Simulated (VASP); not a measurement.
MgSe, 2 atoms in the cell. Symmetry: Imm2, No. 44, orthorhombic system. The conventional cell has a = 4.141 Å, b = 4.193 Å, c = 5.857 Å, α = 90.00°, β = 90.00°, γ = 90.00°. Within 3.4 Å of Mg (site symmetry mm2) lie 4 Se at 2.54 to 2.55 Å. Within 3.4 Å of Se (site symmetry mm2) lie 4 Mg at 2.54 to 2.55 Å.  This cell differs from its parent crystal: strained cell.

* Program: VASP 6.6.1
* Task: single point
* Functional: LDA
* Potentials or basis: VASP PAW LDA potentials, release 64 (Mg, Se)
* Cutoff: 600 eV
* k mesh: 6 × 6 × 6
* Occupations: gaussian, width 0.02 eV
* Spin: no spin polarisation
* Dipole correction: no
* Further INCAR settings: ALGO = Normal; EDIFF = 1e-06; NBANDS = 11

Potentials or basis: VASP PAW LDA potentials, release 64 (Mg, Se).

Command:

```console
$ cat potpaw_LDA.64/Mg/POTCAR potpaw_LDA.64/Se/POTCAR > POTCAR
$ mpirun -np 1 vasp_std > vasp.out
```

Hardware: 1 thread of Intel(R) Xeon(R) Platinum 8375C CPU @ 2.90GHz (Ice Lake), on a shared host.

Q: Estimate the wall time of this run.

A: Wall time 20 s on 1 thread of Intel(R) Xeon(R) Platinum 8375C CPU @ 2.90GHz (Ice Lake), on a shared host, peak memory 0.19 GiB. Counts: scf iterations 12, k points 46.
